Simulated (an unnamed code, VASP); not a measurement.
# ZnO: VASP beside the unnamed code

INCAR

```
SYSTEM = ZnO
ALGO     = Normal         ! electronic algorithm
EDIFF    = 1E-6           ! SCF threshold, eV
ENCUT    = 1340           ! plane-wave cutoff, eV
GGA      = PS             ! functional
GGA_COMPAT= .False.      
ISIF     = 2              ! what is computed and relaxed
ISMEAR   = 0              ! smearing method
LASPH    = .True.         ! aspherical terms in the spheres
LCHARG   = .False.        ! write CHGCAR
LREAL    = .False.        ! projectors in reciprocal space
LWAVE    = .False.        ! write WAVECAR
NBANDS   = 26             ! bands
NELM     = 120            ! most SCF steps
PREC     = Accurate       ! precision mode
SIGMA    = 0.05           ! smearing width, eV
```

KPOINTS

```
k-points
0
Gamma
  9 9 6
  0 0 0
```

POSCAR

```
ZnO
1.0
    3.1754479730      0.0000000000      0.0000000000
   -1.5877239865      2.7500186130      0.0000000000
    0.0000000000      0.0000000000      5.3992141884
Zn O
2 2
Direct
    0.3333333333      0.6666666667      0.0015754469
    0.6666666667      0.3333333333      0.5015754469
    0.3333333333      0.6666666667      0.3956145713
    0.6666666667      0.3333333333      0.8956145713
```

Input for the unnamed code:

```yaml
crystal:
  lattice:
    - [3.175447973, 0.0, 0.0]
    - [-1.5877239865, 2.750018613, 0.0]
    - [0.0, 0.0, 5.3992141884]
  atoms:
    - { symbol: Zn, position: [0.3333333333, 0.6666666667, 0.0015754469] }
    - { symbol: Zn, position: [0.6666666667, 0.3333333333, 0.5015754469] }
    - { symbol: O, position: [0.3333333333, 0.6666666667, 0.3956145713] }
    - { symbol: O, position: [0.6666666667, 0.3333333333, 0.8956145713] }
basis:
  ecutwfc: 520.0
kpoints:
  mp_grid: { grid: [9, 9, 6] }
hamiltonian:
  xc: pbesol
  pseudopotentials: { kind: paw, paw: { folder: soft_1 } }
scf:
  occupations: { method: gaussian, width: 0.05 }
output:
  forces: true
  stress: true
  eigenvalues: true
  write_density: true
  write_potential: true
  elf: true
  volumetric_format: npy
```

Alike in both runs: task single point; functional PBEsol; k mesh 9 × 9 × 6; occupations gaussian, width 0.05 eV; no spin polarisation.

|  | VASP | unnamed code |
| --- | --- | --- |
| version | VASP 6.6.1 | unnamed code |
| potentials or method | VASP PAW PBE potentials, release 64 (Zn, O_h) | scalar-relativistic, plane waves, PAW |
| plane-wave cutoff (eV) | 1340 | 520 |
| valence electrons in the cell | 36 | 36 |

The unnamed code gave:

```
gap on the k mesh at the Fermi level (eV)                     : 0.64
least direct gap on the mesh (eV)                             : 0.64
pressure (GPa)                                                : 2.3
traceless stress, the component that is largest in VASP (GPa) : -10.29
rms of the force components (eV/Å)                            : 0.368
```

Q: Estimate VASP's values.

A: gap on the k mesh at the Fermi level (eV): 0.63; least direct gap on the mesh (eV): 0.63; pressure (GPa): 3.0; traceless stress, the component that is largest in VASP (GPa): -10.64; rms of the force components (eV/Å): 0.384.

VASP's potentials were made for PBE, not for PBEsol, and the unnamed code warns of the same on its side. Atom by atom the forces differ by 0.016 eV/Å (rms over components).

Cost of the runs:

|  | VASP | unnamed code |
| --- | --- | --- |
| wall time | not given | 20 s |
| run on | 1 core | 1 thread |
| processor | AMD EPYC 9R14 (Zen 4) | Arm Neoverse N1 |
| launch command | `mpirun -np 1 vasp_std > vasp.out` | `dft run input.yaml --threads 1 --pin off --max-ram 2048MiB --backend cpu --events-out ev --progress --plain --runs-dir out` |

Each run was timed once on a shared host, so it is rough. A time includes anything else that the run computed. The unnamed code was a development build. These times show the scale of the cost.
